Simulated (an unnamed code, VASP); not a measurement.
**Two plane-wave programs on C54O**

```
C O
1.0
     0.00000    5.35011    5.35011
     5.35011    0.00000    5.35011
     5.35011    5.35011    0.00000
C O
54 1
Direct
  0.00027 0.99937 0.99818
  0.99805 0.99649 0.33668
  0.99971 0.99720 0.66695
  0.01906 0.33957 0.96566
  0.99611 0.33027 0.33160
  0.00392 0.33132 0.65812
  0.00030 0.66475 0.99815
  0.00057 0.66509 0.33018
  0.00388 0.66522 0.66066
  0.33252 0.99582 0.00177
  0.33205 0.99781 0.33380
  0.33308 0.99711 0.66673
  0.33221 0.33126 0.00005
  0.33638 0.33014 0.33038
  0.33556 0.32962 0.66503
  0.33323 0.66493 0.99842
  0.33545 0.66281 0.33249
  0.33324 0.66415 0.66634
  0.66671 0.99614 0.00470
  0.66450 0.99854 0.33831
  0.66493 0.98480 0.68284
  0.66849 0.33836 0.98025
  0.64579 0.30987 0.39473
  0.66603 0.32957 0.67321
  0.66844 0.66797 0.99279
  0.66484 0.66242 0.33589
  0.66717 0.66481 0.66338
  0.08456 0.08297 0.07818
  0.08168 0.08075 0.41669
  0.08383 0.08132 0.74791
  0.08249 0.41654 0.07655
  0.08489 0.41433 0.41018
  0.09622 0.41611 0.73203
  0.08321 0.74899 0.08107
  0.08521 0.74852 0.41308
  0.08391 0.74795 0.74814
  0.41594 0.08046 0.08469
  0.41629 0.08074 0.41670
  0.41582 0.07715 0.75419
  0.41861 0.41620 0.07897
  0.41308 0.41258 0.42207
  0.41624 0.41385 0.75147
  0.41820 0.74560 0.08236
  0.41611 0.74779 0.41644
  0.41688 0.74779 0.74853
  0.75075 0.08493 0.08328
  0.74145 0.06198 0.44921
  0.74972 0.07712 0.75674
  0.77113 0.43525 0.02017
  0.74269 0.41253 0.43462
  0.75146 0.41501 0.74165
  0.75090 0.74465 0.08448
  0.74978 0.74882 0.41481
  0.75142 0.74548 0.74983
  0.77660 0.30449 0.20744
```

Alike in both runs: functional PBE; k mesh 2 × 2 × 2; occupations gaussian, width 0.05 eV; collinear spin.

The unnamed code relaxed the structure, and its values are those at the end. VASP's run is a single point on that final structure, the one shown.

```csv
,VASP,unnamed code
version,VASP 6.6.1,unnamed code
potentials or method,"VASP PAW PBE potentials, release 64 (C, O)","scalar-relativistic, plane waves, PAW"
plane-wave cutoff (eV),520,420
valence electrons in the cell,222,222
```

|  | VASP | unnamed code | unnamed code less VASP |
| --- | --- | --- | --- |
| rms of the force components (eV/Å) | 0.028 | 0.005 | -0.0231 |
| net moment per atom (μB) | 0.00 | 0.00 | 0.000 |

The unnamed code's warnings: seeded moment not kept.

The k mesh is coarse, so the values compare programs but aren't converged.

Cost of the runs:

- unnamed code: 86 s of wall time on 4 threads of an Intel Xeon Platinum 8488C (Sapphire Rapids), started by `dft run input.yaml --threads 4 --pin off --max-ram 10240MiB --backend cpu --events-out ev --progress --plain --runs-dir out`.

Each run was timed once on a shared host, so it is rough. The unnamed code's time covers its whole relaxation, of 13 steps. The unnamed code was a development build. These times show the scale of the cost.
